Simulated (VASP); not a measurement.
Set up this calculation in VASP 6.6.1, as the native input.

```
Task                   : single point
Functional             : LDA
Potentials or basis    : VASP PAW LDA potentials, release 64 (Ac, Ni, Ge_d)
Cutoff                 : 520 eV
k mesh                 : 6 × 6 × 4
Occupations            : gaussian, width 0.05 eV
Spin                   : collinear spin, ferromagnetic start
Starting moments       : [0.0, 0.8, 0.0] μB
Dipole correction      : no
Further INCAR settings : ALGO = Normal; EDIFF = 1e-06; NBANDS = 28
```

The structure of AcNiGe lies in POSCAR:

```
AcNiGe
1.0
    4.3474501519      0.0000000000      0.0000000000
   -2.1737250759      3.7650022733      0.0000000000
    0.0000000000      0.0000000000      4.6820168780
Ac Ni Ge
1 1 1
Direct
    0.0000000000      0.0000000000      0.0000000000
    0.6666666667      0.3333333333      0.5000000000
    0.3333333333      0.6666666667      0.5000000000
```

These files were run (other wordings do the same):

INCAR

```
PREC = Accurate ; ENCUT = 520
EDIFF = 1E-6 ; ISMEAR = 0
SIGMA = 0.05 ; LREAL = False
LASPH = True ; NELM = 150
ALGO = Normal ; ISIF = 2
LWAVE = False ; LCHARG = True
ISPIN = 2 ; MAGMOM = 0 0.8 0
LORBIT = 11 ; LMAXMIX = 6
GGA = CA ; LELF = True
LVHAR = True ; NBANDS = 28
```

KPOINTS

```
regular mesh
0
Gamma
  6 6 4
```

Potentials or basis: VASP PAW LDA potentials, release 64 (Ac, Ni, Ge_d).

Launch:

```bash
$ cat potpaw_LDA.64/Ac/POTCAR potpaw_LDA.64/Ni/POTCAR potpaw_LDA.64/Ge_d/POTCAR > POTCAR
$ mpirun -np 1 vasp_std > vasp.out
```

It gave:

| Property | Result |
| --- | --- |
| Pressure | -11.2 GPa |
| Net moment | 0.00 μB per cell |
| Valence electrons inside the program's atomic spheres | Ac 8.20; Ni 9.16; Ge 12.34 |

Caveat: the cell stands under tension; the moments typed at the start vanished in this run.

It took 62 s on 1 thread of Intel(R) Xeon(R) Platinum 8488C (Sapphire Rapids) (shared host), peak memory 0.23 GiB.
